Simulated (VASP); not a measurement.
Runs of VASP 6.6.1 on SnO3. The structure is that of space group Pm-3n (No. 223), or close to it. The cells are those of the table. The cell was generated, and may not be a known phase.

| task | cell | k mesh | cutoff (eV) | gap on the mesh (eV) | pressure (GPa) | relaxed volume (Å³/atom) |
| --- | --- | --- | --- | --- | --- | --- |
| single point | a = 4.225 Å, 8 atoms | 4 × 4 × 4 | 520 | none | 0.1 | - |
| single point | a = 4.219 Å, 8 atoms | 10 × 10 × 10 | 520 | none | 0.1 | - |
| relaxation of cell and atoms | relaxed from a = 4.225 Å, 8 atoms | 10 × 10 × 10 | 600 | none | 0.0 | (a) |
| relaxation of cell and atoms | relaxed from a = 4.664 Å, 8 atoms | 4 × 4 × 4 | 600 | none | 0.1 | 9.42 |
| single point | a = 4.664 Å, 8 atoms | 4 × 4 × 4 | 520 | none | -26.9 | - |

Alike in all rows: level PBE; potentials or basis VASP PAW PBE potentials, release 64 (Sn_d, O); no spin polarisation; smearing gaussian 0.1 eV.

**Question.** Estimate the missing entries.

**Answer.** (a) 9.39.

Caveats: some runs use coarse meshes; spin-orbit coupling is left out, which moves the levels of the heavy elements; the volume moved by over 15 % at a fixed basis, so the end points are rough (at least some runs); the cell stands under tension (at least some runs).

A k mesh can miss the band edges, and the runs leave out spin-orbit coupling on Sn.

A gap of «none» marks levels without a gap at the run's occupations.

Wall-clock times with 8 atoms in the input: PBE single point (3 runs), 24 s to 1.9 min each; PBE cell relaxation (2 runs), 1.8 to 5.3 min each. They ran on one MPI rank of AMD EPYC 7R13 (Zen 3). Launch command: `mpirun -np 1 vasp_std > vasp.out`. Each time covers all that its run computed. The hosts were shared, so the times are rough.
